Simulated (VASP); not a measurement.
Wanted: the native input for a VASP 6.6.1 run.

- Task: relaxation of cell and atoms
- Functional: PBE
- Potentials or basis: VASP PAW PBE potentials, release 64 (Ho_3, Sb, N), 4f in core
- Cutoff: 600 eV
- k mesh: 4 × 4 × 2
- Occupations: gaussian, width 0.2 eV
- Spin: no spin polarisation
- Dipole correction: no
- Further INCAR settings: ALGO = Normal; EDIFF = 1e-07; IBRION = 2; EDIFFG = -0.08; NSW = 36; ISIF = 3

The structure of Ho2Sb2N lies in POSCAR:

```
Ho2Sb2N
1.0
    4.3416048300      0.0000000000      0.0000000000
   -2.1708024100      3.7599400700      0.0000000000
    0.0000000000      0.0000000000      8.4898975500
Ho Sb N
2 2 1
Direct
    0.0000000000      0.0000000000      0.7055339800
    0.0000000000      0.0000000000      0.2944660200
    0.6666666700      0.3333333300      0.5000000000
    0.3333333300      0.6666666700      0.0000000000
    0.6666666700      0.3333333300      0.0000000000
```

The cell was generated, and may not be a known phase.

One way to write it, as run:

INCAR

```
PREC = Accurate ; ENCUT = 600
EDIFF = 1E-7 ; ISMEAR = 0
SIGMA = 0.2 ; LREAL = F
LASPH = T ; NELM = 200
ALGO = Normal ; ISIF = 3
LWAVE = F ; LCHARG = F
GGA = PE ; IBRION = 2
NSW = 36 ; EDIFFG = -0.08
GGA_COMPAT = F ; NELMIN = 4
LMAXMIX = 6
```

KPOINTS

```
Automatic mesh
0
Gamma
  4 4 2
```

Potentials or basis: VASP PAW PBE potentials, release 64 (Ho_3, Sb, N), 4f in core.

The run is started by

```bash
$ cat potpaw_PBE.64/Ho_3/POTCAR potpaw_PBE.64/Sb/POTCAR potpaw_PBE.64/N/POTCAR > POTCAR
$ mpirun -np 1 vasp_std > vasp.out
```

Results of the run:

- Relaxed volume: 23.30 Å³/atom
- Relaxed cell: a = 4.157 Å, b = 4.157 Å, c = 7.784 Å, α = 90.00°, β = 90.00°, γ = 120.00°
- Space group after relaxing (to 0.1 Å): P-6m2 (No. 187)
- Energy gained by relaxing: 266.6 meV/atom
- Ionic steps: 9
- Pressure after relaxing: -0.2 GPa
- Largest force after relaxing: 0.033 eV/Å
- Band gap on the k mesh: zero (an odd number of electrons rules out a gap without spin polarisation)

Caveat: the k points lie up to 0.44 Å⁻¹ apart in the final cell, too coarse for converged energies and pressures of a metal; the volume moved by over 15 % at a fixed basis, so the end points are rough; spin-orbit coupling is left out, which moves the levels of the heavy elements; the 4f electrons are frozen in the core, so they carry no moment and show no levels; an odd number of electrons without spin polarisation forces a metal; a magnetic or distorted state may lie lower; the run has no spin polarisation; the relaxation stopped at a loose force limit of 0.08 eV/Å, so its end isn't a converged minimum.

Run time: 3.5 min on 1 thread of Intel(R) Xeon(R) 6975P-C (Granite Rapids), on a shared host, peak memory 0.31 GiB.
